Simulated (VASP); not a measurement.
Write the native input for VASP 6.6.1 that does the following.

| Property | Result |
| --- | --- |
| Task | single point |
| Functional | PBE |
| Potentials or basis | VASP PAW PBE potentials, release 64 (Tm_3, I), 4f in core |
| Cutoff | 500 eV |
| k mesh | 3 × 3 × 3 |
| Occupations | gaussian, width 0.2 eV |
| Spin | no spin polarisation |
| Dipole correction | no |
| Further INCAR settings | ALGO = Normal; EDIFF = 1e-06; NBANDS = 26 |

The structure of TmI4 lies in POSCAR:

```
TmI4
1.0
   -3.9168389183      3.9168389183      4.4100399659
    3.9168389183     -3.9168389183      4.4100399659
    3.9168389183      3.9168389183     -4.4100399659
Tm I
1 4
Direct
    0.5000000000      0.5000000000      0.0000000000
    0.2371082369      0.2450561424      0.4821643793
    0.7628917631      0.7549438576      0.5178356207
    0.2450561424      0.7628917631      1.0079479055
    0.7549438576      0.2371082369     -0.0079479055
```

The cell was generated, and may not be a known phase.

These files were run (other wordings do the same):

INCAR

```
SYSTEM = TmI4
PREC     = Accurate       ! precision mode
ENCUT    = 500            ! plane-wave cutoff, eV
EDIFF    = 1E-6           ! SCF threshold, eV
ISMEAR   = 0              ! smearing method
SIGMA    = 0.2            ! smearing width, eV
LREAL    = .False.        ! projectors in reciprocal space
LASPH    = .True.         ! aspherical terms in the spheres
NELM     = 200            ! most SCF steps
ALGO     = Normal         ! electronic algorithm
ISIF     = 2              ! what is computed and relaxed
LWAVE    = .False.        ! write WAVECAR
LCHARG   = .False.        ! write CHGCAR
GGA      = PE             ! functional
NBANDS   = 26             ! bands
GGA_COMPAT= .False.      
LMAXMIX  = 6              ! l up to which the mixer works
```

KPOINTS

```
regular mesh
0
Gamma
  3 3 3
  0 0 0
```

Potentials or basis: VASP PAW PBE potentials, release 64 (Tm_3, I), 4f in core.

Command:

```console
$ cat potpaw_PBE.64/Tm_3/POTCAR potpaw_PBE.64/I/POTCAR > POTCAR
$ mpirun -np 1 vasp_std > vasp.out
```

Results of the run:

* Pressure: 0.4 GPa
* Largest force: 0.020 eV/Å
* Band gap on the k mesh: zero (an odd number of electrons rules out a gap without spin polarisation)

Caveat: spin-orbit coupling is left out, which moves the levels of the heavy elements; the 4f electrons are frozen in the core, so they carry no moment and show no levels; an odd number of electrons without spin polarisation forces a metal; a magnetic or distorted state may lie lower; the run has no spin polarisation.

It took 46 s on 1 thread of AMD EPYC 9R45 96-Core Processor (Zen 5) (shared host), peak memory 0.35 GiB.
